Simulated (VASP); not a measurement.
Here is a VASP 6.6.1 calculation.

File INCAR:

```
SYSTEM = CuP6
ALGO = Normal
EDIFF = 1E-6
ENCUT = 600
GGA = PE
GGA_COMPAT = .FALSE.
ISIF = 2
ISMEAR = 0
LASPH = .TRUE.
LCHARG = .TRUE.
LELF = .TRUE.
LREAL = .FALSE.
LVHAR = .TRUE.
LWAVE = .FALSE.
NBANDS = 30
NELM = 120
PREC = Accurate
SIGMA = 0.2
```

Contents of KPOINTS:

```
k-points
0
G
  4 4 4
  0 0 0
```

File POSCAR:

```
CuP6
1.0
    5.7883702135      0.0000000000      0.0000000000
    0.0000000000      5.7883702135      0.0000000000
    0.0000000000      0.0000000000      5.7883702135
Cu P
1 6
Direct
    0.0000000000      0.0000000000      0.0000000000
    0.1745806023      0.5000000000      0.5000000000
    0.5000000000      0.1745806023      0.5000000000
    0.8254193977      0.5000000000      0.5000000000
    0.5000000000      0.8254193977      0.5000000000
    0.5000000000      0.5000000000      0.1745806023
    0.5000000000      0.5000000000      0.8254193977
```

Potentials or basis: VASP PAW PBE potentials, release 64 (Cu, P).

The run is started by

```sh
$ cat potpaw_PBE.64/Cu/POTCAR potpaw_PBE.64/P/POTCAR > POTCAR
$ mpirun -np 1 vasp_std > vasp.out
```

**Question.** Estimate the pressure.

**Answer.** 0.2 GPa.

**Question.** Estimate the band gap on the k mesh.

**Answer.** Zero (an odd number of electrons rules out a gap without spin polarisation).

**Question.** What does it give for the largest force?

**Answer.** 0.131 eV/Å.

Forces in eV/Å, atoms in the order of the input:
```
Cu   0.000  0.000  0.000
P    0.131  0.000  0.000
P    0.000  0.131  0.000
P   -0.131  0.000  0.000
P    0.000 -0.131  0.000
P    0.000  0.000  0.131
P    0.000  0.000 -0.131
```

Caveat: an odd number of electrons without spin polarisation forces a metal; a magnetic or distorted state may lie lower.

Run time: the PBE single point behind this (7 atoms in its input) needed 3.8 min (wall time) on one MPI rank of Intel Xeon (Emerald Rapids). The host was shared with other jobs.
